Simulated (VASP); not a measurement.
## Fe: single point with PBE

The system is Fe.

```xyz
2
Lattice="0.0000 2.5011 2.5011 2.5011 0.0000 2.5011 2.5011 2.5011 0.0000" Properties=species:S:1:pos:R:3 pbc="T T T"
Fe    0.6253    0.6253    0.6253
Fe    4.3770    4.3770    4.3770
```

This cell differs from its parent crystal: volume scaled by 1.08.

* Program: VASP 6.6.1
* Task: single point
* Functional: PBE
* Potentials or basis: VASP PAW PBE potentials, release 64 (Fe)
* Cutoff: 520 eV
* k mesh: 13 × 13 × 13
* Occupations: fermi-dirac, width 0.1 eV
* Spin: no spin polarisation
* Dipole correction: no
* Further INCAR settings: ALGO = Normal; EDIFF = 1e-06; NBANDS = 15

```json
{
  "Pressure": "-10.8 GPa",
  "Band gap on the k mesh": "zero (band 8 reaches 3.30 eV, above the bottom of band 9 at 2.59 eV)"
}
```

Levels at points of the mesh, in eV from the Fermi level:
```tsv
k point	band 4	band 5	band 6	band 7	band 8	band 9	band 10	band 11	band 12	band 13
(0.00, 0.00, 0.00)	-2.24	-2.24	-2.24	-0.36	-0.36	-0.36	1.08	1.08	13.48	13.48
```

It used 28 s of CPU time on 1 thread of Intel Xeon 6975P-C, with other jobs on the host.

Caveat: the run has no spin polarisation. Spin polarisation is off, so any magnetic state and its effect on volume and gap are missing.
